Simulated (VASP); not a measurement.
The system is Be4ZnTe.

```
CELL_PARAMETERS angstrom
0.00000 3.43667 3.43667
3.43667 0.00000 3.43667
3.43667 3.43667 0.00000
ATOMIC_POSITIONS crystal
Be 0.87474 0.37509 0.37509
Be 0.37509 0.37509 0.37509
Be 0.37509 0.87474 0.37509
Be 0.37509 0.37509 0.87474
Zn 0.00000 0.00000 0.00000
Te 0.75000 0.75000 0.75000
```

The cell was built from a structure type or drawn by symmetry, and may not be a known phase.

| Property | Result |
| --- | --- |
| Program | VASP 6.6.1 |
| Task | relaxation of cell and atoms |
| Functional | PBE |
| Potentials or basis | VASP PAW PBE potentials, release 64 (Be, Zn, Te) |
| Cutoff | 600 eV |
| k mesh | 4 × 4 × 4 |
| Occupations | gaussian, width 0.2 eV |
| Spin | no spin polarisation |

At the start: pressure -4.2 GPa; volume 13.53 Å³/atom.

Task: How do energy, volume and symmetry change on relaxing?

Result: Over 6 steps the energy falls by 12.5 meV/atom and the volume is 12.85 Å³/atom (-5.0 %); space group F-43m (No. 216, to 0.1 Å) before and after.

The path:
```tsv
step	energy change (eV)	largest force (eV/Å)	pressure (GPa)	volume (Å³)
1	0.0000	0.2606	-4.18	81.18
2	-0.0672	0.1728	-0.09	77.10
3	-0.0676	0.1628	0.39	76.72
4	-0.0676	0.1652	0.28	76.81
5	-0.0723	0.0999	0.18	76.92
6	-0.0750	0.0008	0.05	77.10
```

Final structure:
```
Be Zn Te
1.0
     0.00000    3.37811    3.37811
     3.37811    0.00000    3.37811
     3.37811    3.37811    0.00000
Be Zn Te
4 1 1
Direct
  0.88370 0.37210 0.37210
  0.37210 0.37210 0.37210
  0.37210 0.88370 0.37210
  0.37210 0.37210 0.88370
  0.00000 0.00000 0.00000
  0.75000 0.75000 0.75000
```

Caveat: the k points lie up to 0.40 Å⁻¹ apart in the final cell, too coarse for converged energies and pressures of a metal.

The PBE cell relaxation behind this (6 atoms in its input) took 3 min (wall time) on one MPI rank of AMD EPYC 7R13. Command: `mpirun -np 1 vasp_std > vasp.out`. The host was shared with other jobs.
